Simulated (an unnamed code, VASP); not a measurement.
# Two plane-wave programs on Ge3N4

```xyz
14
Lattice="8.0439 0.0000 0.0000 -4.0220 6.9662 0.0000 0.0000 0.0000 3.0185" Properties=species:S:1:pos:R:3 pbc="T T T"
Ge    5.7188    1.6471    2.2638
Ge    1.4329    5.7762    0.7546
Ge    0.2639    2.8372    0.7546
Ge    3.7581    4.1290    2.2638
Ge    2.5890    1.1901    2.2638
Ge   -1.6968    5.3191    0.7546
N     4.0220    2.3221    2.2638
N     0.0000    4.6442    0.7546
N     1.4656    6.7903    2.2638
N     2.8962    4.6644    0.7546
N     6.6134    2.1259    0.7546
N    -2.5914    4.8404    2.2638
N     2.5563    0.1760    0.7546
N     1.1258    2.3018    2.2638
```

Change from the starting cell: uniaxial_z strain -2.0%.

Alike in both runs: task single point; functional PBE; k mesh 6 × 6 × 8; occupations fermi-dirac, width 0.02 eV; no spin polarisation.

|  | VASP | unnamed code |
| --- | --- | --- |
| version | VASP 6.6.1 | unnamed code |
| potentials or method | VASP PAW PBE potentials, release 64 (Ge_d, N) | plane waves, PAW |
| plane-wave cutoff (eV) | 600 | 420 |
| valence electrons in the cell | 124 | 124 |

```csv
,VASP,unnamed code,unnamed code less VASP
gap on the k mesh at the Fermi level (eV),2.34,2.33,-0.013
pressure (GPa),10.1,10.9,+0.79
"traceless stress, the component that is largest in VASP (GPa)",4.90,4.95,+0.046
rms of the force components (eV/Å),0.026,0.029,+0.0033
```

Atom by atom the forces differ by 0.004 eV/Å (rms over components).

How long it took:

- unnamed code: 8.1 s of wall time on 1 NVIDIA H100 GPU, with 2 threads of an AMD EPYC 7R13 (Zen 3).

Each time is that of a single run on a shared host, so it is rough. A run may also have computed things that aren't shown. The unnamed code was a development build.
